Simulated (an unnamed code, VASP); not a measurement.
## Hf: VASP beside the unnamed code

Contents of INCAR:

```
SYSTEM = Hf
ALGO     = Normal         ! electronic algorithm
EDIFF    = 1E-6           ! SCF threshold, eV
ENCUT    = 520            ! plane-wave cutoff, eV
GGA      = PS             ! functional
ISIF     = 2              ! what is computed and relaxed
ISMEAR   = -1             ! smearing method
LASPH    = .TRUE.         ! aspherical terms in the spheres
LCHARG   = .FALSE.        ! write CHGCAR
LREAL    = .FALSE.        ! projectors in reciprocal space
LWAVE    = .FALSE.        ! write WAVECAR
NBANDS   = 28             ! bands
NELM     = 100            ! most SCF steps
PREC     = Accurate       ! precision mode
SIGMA    = 0.05           ! smearing width, eV
```

The input KPOINTS:

```
k-points
0
G
  10 7 6
  0 0 0
```

The input POSCAR:

```
Hf
1.0
   -1.5794576015      2.7357008142      0.0000000000
    0.0000000000      0.0000000000      4.9985932680
    4.7383728046      2.7357008142      0.0000000000
Hf
4
Direct
    0.5000000000      0.2500000000      0.1666666670
    0.0000000000      0.2500000000      0.6666666670
    0.0000000000      0.7500000000      0.3333333330
    0.5000000000      0.7500000000      0.8333333330
```

Input for the unnamed code:

```yaml
crystal:
  lattice:
    - [-1.5794576015, 2.7357008142, 0.0]
    - [0.0, 0.0, 4.998593268]
    - [4.7383728046, 2.7357008142, 0.0]
  atoms:
    - { symbol: Hf, position: [0.5, 0.25, 0.166666667] }
    - { symbol: Hf, position: [0.0, 0.25, 0.666666667] }
    - { symbol: Hf, position: [0.0, 0.75, 0.333333333] }
    - { symbol: Hf, position: [0.5, 0.75, 0.833333333] }
kpoints:
  mp_grid: { grid: [10, 7, 6] }
scf:
  occupations: { method: fermi_dirac, width: 0.05 }
hamiltonian:
  xc: pbesol
  pseudopotentials: { kind: all_electron, lapw: { basis_error: 0.001 } }
output:
  forces: true
  stress: true
  eigenvalues: true
```

Alike in both runs: task single point; functional PBEsol; k mesh 10 × 7 × 6; occupations fermi-dirac, width 0.05 eV; no spin polarisation.

```csv
,VASP,unnamed code
version,VASP 6.6.1,unnamed code
potentials or method,"VASP PAW PBE potentials, release 64 (Hf_pv), cutoff 520 eV","all-electron LAPW, scalar-relativistic"
```

The unnamed code gave:

| Item | Value |
| --- | --- |
| pressure (GPa) | 0.0 |
| traceless stress, the component that is largest in VASP (GPa) | -0.15 |

Task: What did VASP give for the same quantities?

Result: Pressure (GPa): -0.4; traceless stress, the component that is largest in VASP (GPa): -0.22.

VASP's potentials were made for PBE, not for PBEsol. The unnamed code ran all-electron here, and VASP with PAW potentials.

Spin-orbit coupling is off throughout.

How long it took:

|  | VASP | unnamed code |
| --- | --- | --- |
| wall time | not given | 117 s |
| run on | 1 core | 1 thread |
| processor | Intel Xeon Platinum 8559C (Emerald Rapids) | Intel Xeon Platinum 8488C (Sapphire Rapids) |
| launch command | `mpirun -np 1 vasp_std > vasp.out` | `dft run input.yaml --threads 1 --pin off --max-ram 3584MiB --backend cpu --events-out ev --progress --plain --runs-dir out` |

Each time is that of a single run on a host shared with other jobs, which can slow it. A time includes anything else that the run computed. The unnamed code was a development build. These times show the scale of the cost.
